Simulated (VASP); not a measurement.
# LaBRh3 (Pm-3m) in VASP: vibrations by perturbation theory with LDA

Aim: the vibrations by perturbation theory of LaBRh3 with LDA.

Everything below comes from runs of VASP 6.6.1. Logs are shortened: lines on timing, memory, paths and dates and some standing lists are left out, and cuts for length are marked.

## Step 1: The cell of the first run

The structure is cubic, space group Pm-3m (No. 221). Conventional cell: a = 4.242 Å, b = 4.242 Å, c = 4.242 Å, α = 90.00°, β = 90.00°, γ = 90.00°. La (site symmetry m-3m) has 12 Rh at 3.00 Å and 8 B at 3.67 Å within 3.9 Å. Within 2.8 Å of B (site symmetry m-3m) lie 6 Rh at 2.12 Å. Rh (site symmetry 4/mmm) has 2 B at 2.12 Å within 2.8 Å.

## Step 2: Vibrations by perturbation theory, LDA

File INCAR:

```
SYSTEM = LaBRh3
PREC     = Accurate       ! precision mode
ENCUT    = 500            ! plane-wave cutoff, eV
EDIFF    = 1E-8           ! SCF threshold, eV
ISMEAR   = 1              ! smearing method
SIGMA    = 0.05           ! smearing width, eV
LREAL    = .FALSE.        ! projectors in reciprocal space
LASPH    = .TRUE.         ! aspherical terms in the spheres
NELM     = 200            ! most SCF steps
ALGO     = Normal         ! electronic algorithm
ISIF     = 2              ! what is computed and relaxed
LWAVE    = .FALSE.        ! write WAVECAR
LCHARG   = .FALSE.        ! write CHGCAR
NBANDS   = 38             ! bands
IBRION   = 8              ! ionic algorithm
NSW      = 1              ! ionic steps
GGA_COMPAT= .FALSE.      
LMAXMIX  = 6              ! l up to which the mixer works
```

File KPOINTS:

```
Automatic mesh
0
G
  8 8 8
  0 0 0
```

File POSCAR:

```
LaBRh3
1.0
    4.2420000000      0.0000000000      0.0000000000
    0.0000000000      4.2420000000      0.0000000000
    0.0000000000      0.0000000000      4.2420000000
La B Rh
1 1 3
Direct
    0.0000000000      0.0000000000      0.0000000000
    0.5000000000      0.5000000000      0.5000000000
    0.0000000000      0.5000000000      0.5000000000
    0.5000000000      0.0000000000      0.5000000000
    0.5000000000      0.5000000000      0.0000000000
```

Potentials or basis: VASP PAW LDA potentials, release 64 (La, B, Rh_pv).

On the command line:

```console
cat potpaw_LDA.64/La/POTCAR potpaw_LDA.64/B/POTCAR potpaw_LDA.64/Rh_pv/POTCAR > POTCAR
mpirun -np 1 vasp_std > vasp.out
```

OUTCAR:

```text
SYSTEM = LaBRh3
   PREC = Accurate
   ENCUT = 500
   EDIFF = 1E-8
   ISMEAR = 1
   LREAL = .FALSE.
   LASPH = .TRUE.
   NELM = 200
   ISIF = 2
   IBRION = 8
   NSW = 1

 ion  position               nearest neighbor table
   1  0.000  0.000  0.000-   3 3.00   4 3.00   5 3.00   3 3.00   4 3.00   3 3.00   5 3.00   3 3.00
                             4 3.00   5 3.00   4 3.00   5 3.00
   2  0.500  0.500  0.500-   3 2.12   4 2.12   5 2.12   5 2.12   4 2.12   3 2.12
   3  0.000  0.500  0.500-   2 2.12   2 2.12   4 3.00   5 3.00   1 3.00   5 3.00   1 3.00   4 3.00
                             1 3.00   1 3.00   4 3.00   5 3.00   5 3.00   4 3.00
   4  0.500  0.000  0.500-   2 2.12   2 2.12   3 3.00   5 3.00   1 3.00   5 3.00   1 3.00   3 3.00
                             5 3.00   5 3.00   1 3.00   3 3.00   1 3.00   3 3.00
   5  0.500  0.500  0.000-   2 2.12   2 2.12   3 3.00   4 3.00   1 3.00   3 3.00   4 3.00   1 3.00
                             4 3.00   4 3.00   1 3.00   3 3.00   3 3.00   1 3.00

  LATTYP: Found a simple cubic cell.
 ALAT       =     4.2420000000

  Lattice vectors:

 A1 = (   4.2420000000,   0.0000000000,   0.0000000000)
 A2 = (   0.0000000000,   4.2420000000,   0.0000000000)
 A3 = (   0.0000000000,   0.0000000000,   4.2420000000)

Analysis of symmetry for initial positions (statically):
=====================================================================
 Subroutine PRICEL returns:
 Original cell was already a primitive cell.

 Routine SETGRP: Setting up the symmetry group for a
 simple cubic supercell.

 Subroutine GETGRP returns: Found 48 space group operations
 (whereof 48 operations were pure point group operations)
 out of a pool of 48 trial point group operations.

The static configuration has the point symmetry O_h .

Analysis of symmetry for dynamics (positions and initial velocities):
=====================================================================
 Subroutine PRICEL returns:
 Original cell was already a primitive cell.

 Routine SETGRP: Setting up the symmetry group for a
 simple cubic supercell.

 Subroutine GETGRP returns: Found 48 space group operations
 (whereof 48 operations were pure point group operations)
 out of a pool of 48 trial point group operations.

The dynamic configuration has the point symmetry O_h .

 Subroutine INISYM returns: Found 48 space group operations
 (whereof 48 operations are pure point group operations),
 and found     1 'primitive' translations

----------------------------------------------------------------------------------------

                                     Primitive cell

  volume of cell :      76.3329

  direct lattice vectors                    reciprocal lattice vectors
     4.242000000  0.000000000  0.000000000     0.235737860  0.000000000  0.000000000
     0.000000000  4.242000000  0.000000000     0.000000000  0.235737860  0.000000000
     0.000000000  0.000000000  4.242000000     0.000000000  0.000000000  0.235737860

  length of vectors
     4.242000000  4.242000000  4.242000000     0.235737860  0.235737860  0.235737860

  position of ions in fractional coordinates (direct lattice)
     0.000000000  0.000000000  0.000000000
     0.500000000  0.500000000  0.500000000
     0.000000000  0.500000000  0.500000000
     0.500000000  0.000000000  0.500000000
     0.500000000  0.500000000  0.000000000

  ion indices of the primitive-cell ions
   primitive index   ion index
                 1           1
                 2           2
                 3           3
                 4           4
                 5           5

[... 119 lines left out ...]

  energy without entropy =      -42.44792682  energy(sigma->0) =      -42.44888707

 E-fermi :  10.1990     XC(G=0): -12.8870

 val. band max:       10.1945770879   @ k =   0.1250   0.1250   0.0000
 cond. band min:      10.2134819542   @ k =   0.2500   0.1250   0.0000
 fundamental gap:      0.0189048664
 Fermi energy:        10.1990169485

 k-point     1 :       0.0000    0.0000    0.0000
  band No.  band energies     occupation
      1     -35.8271      2.00000
      2     -35.8271      2.00000
      3     -35.8271      2.00000
      4     -35.3829      2.00000
      5     -35.3829      2.00000
      6     -35.3829      2.00000
[... 973 lines left out ...]
     37      13.7987      0.00000
     38      13.8814      0.00000

 [... further k-points ...]

------------------------ aborting loop because EDIFF is reached ----------------------------------------

  FORCE on cell =-STRESS in cart. coord.  units (eV):
  Direction    XX          YY          ZZ          XY          YZ          ZX
  --------------------------------------------------------------------------------------
  -------------------------------------------------------------------------------------
  Total       -2.9394489     -2.9394489     -2.9394489     -0.0000000     -0.0000000      0.0000000
  in kB      -61.6970656    -61.6970656    -61.6970656     -0.0000000     -0.0000000      0.0000000
  external PRESSURE =     -61.6970656 kB  Pullay stress =       0.0000000 kB

 VOLUME and BASIS-vectors are now :
 -----------------------------------------------------------------------------
  energy-cutoff  :      500.00
  volume of cell :       76.33
      direct lattice vectors                 reciprocal lattice vectors
     4.242000000  0.000000000  0.000000000     0.235737860  0.000000000  0.000000000
     0.000000000  4.242000000  0.000000000     0.000000000  0.235737860  0.000000000
     0.000000000  0.000000000  4.242000000     0.000000000  0.000000000  0.235737860

 POSITION                                       TOTAL-FORCE (eV/Angst)
 -----------------------------------------------------------------------------------
      0.00000      0.00000      0.00000         0.000000      0.000000      0.000000
      2.12100      2.12100      2.12100         0.000000      0.000000      0.000000
      0.00000      2.12100      2.12100         0.000000      0.000000      0.000000
      2.12100      0.00000      2.12100         0.000000      0.000000      0.000000
      2.12100      2.12100      0.00000         0.000000      0.000000      0.000000
 -----------------------------------------------------------------------------------
    total drift:                                0.000000     -0.000000     -0.000000

  FREE ENERGIE OF THE ION-ELECTRON SYSTEM (eV)
  ---------------------------------------------------
  free  energy   TOTEN  =       -42.4493671899 eV

  energy  without entropy=      -42.4479268179  energy(sigma->0) =      -42.44888707

[... ionic steps 2 to 9 ...]

--------------------------------------- Ionic step       10  -------------------------------------------

------------------------ aborting loop because EDIFF is reached ----------------------------------------

--------------------------------------- Ionic step       11  -------------------------------------------

 Free energy of the ion-electron system (eV)
  ---------------------------------------------------
  ---------------------------------------------------
  free energy    TOTEN  =        -0.52028649 eV

  energy without entropy =       -0.52028649

------------------------ aborting loop because EDIFF is reached ----------------------------------------

 INTERNAL STRAIN TENSOR  FOR ION    3  DIRECTION 2   (eV/Angst):
 -----------------------------------------------------------------------------
     0.01829  0.00000  0.00000
     0.00000 -0.00200  0.00000
     0.00000  0.00000 -0.02813

 INTERNAL STRAIN TENSOR FOR ION    5 for displacements in x,y,z  (eV/Angst):
          X           Y           Z          XY          YZ          ZX
  --------------------------------------------------------------------------------
  x     0.00000     0.00000     0.00000     0.00000     0.00000     0.00000
  y     0.00000     0.00000     0.00000     0.00000     0.00000     0.00000
  z     0.00000     0.00000     0.00000     0.00000     0.00000     0.00000

 SECOND DERIVATIVES (NOT SYMMETRIZED)
 ------------------------------------
               1X          1Y          1Z          2X          2Y          2Z          3X          3Y          3Z          4X          4Y          4Z          5X          5Y          5Z
  1X    -6.873402   -0.000000   -0.000000    0.381450    0.000000    0.000000    0.367090    0.000000    0.000000    3.062431    0.000000   -0.000000    3.062431    0.000000    0.000000
  1Y    -0.000000   -6.873402   -0.000000    0.000000    0.381450    0.000000    0.000000    3.062431   -0.000000    0.000000    0.367090    0.000000    0.000000    3.062431   -0.000000
  1Z    -0.000000   -0.000000   -6.873402    0.000000    0.000000    0.381450    0.000000   -0.000000    3.062431   -0.000000    0.000000    3.062431    0.000000    0.000000    0.367090
  2X     0.382268    0.000000    0.000000   -7.647518    0.000000    0.000000    8.327278    0.000000    0.000000   -0.531014   -0.000000    0.000000   -0.531014   -0.000000   -0.000000
  2Y     0.000000    0.382268    0.000000    0.000000   -7.647518   -0.000000   -0.000000   -0.531014    0.000000    0.000000    8.327278    0.000000   -0.000000   -0.531014    0.000000
  2Z     0.000000    0.000000    0.382268    0.000000    0.000000   -7.647518    0.000000   -0.000000   -0.531014   -0.000000    0.000000   -0.531014    0.000000    0.000000    8.327278
  3X     0.360955    0.000000    0.000000    8.320761   -0.000000   -0.000000  -11.772866   -0.000000   -0.000000    1.545575    0.000000    0.000000    1.545575    0.000000    0.000000
  3Y     0.000000    3.062193    0.000000    0.000000   -0.526606    0.000000    0.000000   -5.334120    0.000000    0.000000    1.547005    0.000000    0.000000    1.251527    0.000000
  3Z     0.000000    0.000000    3.062193    0.000000    0.000000   -0.526606    0.000000    0.000000   -5.334120    0.000000    0.000000    1.251527    0.000000    0.000000    1.547005
  4X     3.062193    0.000000    0.000000   -0.526606    0.000000    0.000000    1.547005    0.000000    0.000000   -5.334120    0.000000    0.000000    1.251527    0.000000    0.000000
  4Y     0.000000    0.360955    0.000000    0.000000    8.320761   -0.000000    0.000000    1.545575    0.000000   -0.000000  -11.772866   -0.000000   -0.000000    1.545575    0.000000
  4Z     0.000000    0.000000    3.062193    0.000000    0.000000   -0.526606    0.000000    0.000000    1.251527    0.000000    0.000000   -5.334120    0.000000    0.000000    1.547005
  5X     3.062193    0.000000    0.000000   -0.526606    0.000000    0.000000    1.547005    0.000000    0.000000    1.251527    0.000000    0.000000   -5.334120    0.000000    0.000000
  5Y     0.000000    3.062193    0.000000    0.000000   -0.526606    0.000000    0.000000    1.251527    0.000000    0.000000    1.547005    0.000000    0.000000   -5.334120    0.000000
  5Z     0.000000    0.000000    0.360955   -0.000000   -0.000000    8.320761    0.000000    0.000000    1.545575    0.000000    0.000000    1.545575   -0.000000   -0.000000  -11.772866

 Eigenvectors and eigenvalues of the dynamical matrix
 ----------------------------------------------------

   1 f  =   13.979475 THz    87.835634 2PiTHz  466.305103 cm-1    57.814438 meV
             X         Y         Z           dx          dy          dz
      0.000000  0.000000  0.000000    -0.000064    0.012766    0.000000
      2.121000  2.121000  2.121000     0.004703   -0.938496    0.000000
      0.000000  2.121000  2.121000    -0.001718   -0.026790    0.000000
      2.121000  0.000000  2.121000     0.000134    0.342931    0.000000
      2.121000  2.121000  0.000000     0.000134   -0.026790   -0.000000
[... 105 lines left out ...]
  15 f/i=    0.003799 THz     0.023872 2PiTHz    0.126733 cm-1     0.015713 meV
             X         Y         Z           dx          dy          dz
      0.000000  0.000000  0.000000     0.015597    0.009033   -0.549694
      2.121000  2.121000  2.121000     0.004367    0.002529   -0.153904
      0.000000  2.121000  2.121000     0.013468    0.007775   -0.473170
      2.121000  0.000000  2.121000     0.013426    0.007800   -0.473170
      2.121000  2.121000  0.000000     0.013426    0.007775   -0.474654

--------------------------------------------------------------------------------------------------------

 ELASTIC MODULI CONTR FROM IONIC RELAXATION (kBar)
 Direction    XX          YY          ZZ          XY          YZ          ZX
 --------------------------------------------------------------------------------
 XX           0.0000      0.0000      0.0000      0.0000      0.0000      0.0000
 YY           0.0000      0.0000      0.0000      0.0000      0.0000      0.0000
 ZZ           0.0000      0.0000      0.0000      0.0000      0.0000      0.0000
 XY           0.0000      0.0000      0.0000      0.0000      0.0000      0.0000
 YZ           0.0000      0.0000      0.0000      0.0000      0.0000      0.0000
 ZX           0.0000      0.0000      0.0000      0.0000      0.0000      0.0000
 --------------------------------------------------------------------------------
```

Wall time 27 min (1 thread of Intel Xeon 8259CL, shared host); peak memory 0.76 GiB.

Results:

| Property | Result |
| --- | --- |
| Highest phonon frequency at Γ | 466 cm⁻¹ |

Phonon frequencies in cm⁻¹ (negative: imaginary):
| q point | frequencies |
| --- | --- |
| (0.000, 0.000, 0.000) | 0 0 0 92 92 92 132 132 132 148 148 148 466 466 466 |

Caveat: the cell stands under pressure or tension, which shifts response properties; spin-orbit coupling is left out, which moves the levels of the heavy elements.
